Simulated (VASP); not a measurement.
Wanted: the native input for a VASP 6.6.1 run.

- Task: relaxation of cell and atoms
- Functional: PBE
- Potentials or basis: VASP PAW PBE potentials, release 64 (Ca_sv, B)
- Cutoff: 600 eV
- k mesh: 6 × 6 × 6
- Occupations: gaussian, width 0.1 eV
- Spin: no spin polarisation
- Dipole correction: no
- Further INCAR settings: ALGO = Normal; EDIFF = 1e-06; IBRION = 2; EDIFFG = -0.05; NSW = 100; ISIF = 3

The structure of CaB6 lies in POSCAR:

```
CaB6
1.0
    4.1450000000      0.0000000000      0.0000000000
    0.0000000000      4.1450000000      0.0000000000
    0.0000000000      0.0000000000      4.1450000000
Ca B
1 6
Direct
    0.5000000000      0.5000000000      0.5000000000
    0.0000000000      0.0000000000      0.2930000000
    0.0000000000      0.0000000000      0.7070000000
    0.2930000000      0.0000000000      0.0000000000
    0.7070000000      0.0000000000      0.0000000000
    0.0000000000      0.2930000000      0.0000000000
    0.0000000000      0.7070000000      0.0000000000
```

These files were run (other wordings do the same):

INCAR

```
SYSTEM = CaB6
ALGO = Normal
EDIFF = 1E-6
EDIFFG = -0.05
ENCUT = 600
GGA = PE
IBRION = 2
ISIF = 3
ISMEAR = 0
LASPH = .True.
LCHARG = .False.
LREAL = .False.
LWAVE = .False.
NELM = 80
NSW = 100
PREC = Accurate
SIGMA = 0.1
```

KPOINTS

```
k-points
0
Gamma
  6 6 6
  0 0 0
```

Potentials or basis: VASP PAW PBE potentials, release 64 (Ca_sv, B).

Launch:

```console
$ cat potpaw_PBE.64/Ca_sv/POTCAR potpaw_PBE.64/B/POTCAR > POTCAR
$ mpirun -np 1 vasp_std > vasp.out
```

Results of the run:

* Relaxed volume: 10.24 Å³/atom
* Relaxed cell: a = 4.155 Å, b = 4.155 Å, c = 4.155 Å, α = 90.00°, β = 90.00°, γ = 90.00°
* Space group after relaxing (to 0.1 Å): Pm-3m (No. 221)
* Energy gained by relaxing: 13.4 meV/atom
* Ionic steps: 3
* Pressure after relaxing: -0.7 GPa
* Band gap on the k mesh: 0.11 eV (least direct gap 0.14 eV)

It took 39 s on 1 thread of Intel(R) Xeon(R) 6975P-C (Granite Rapids) (shared host), peak memory 0.22 GiB.
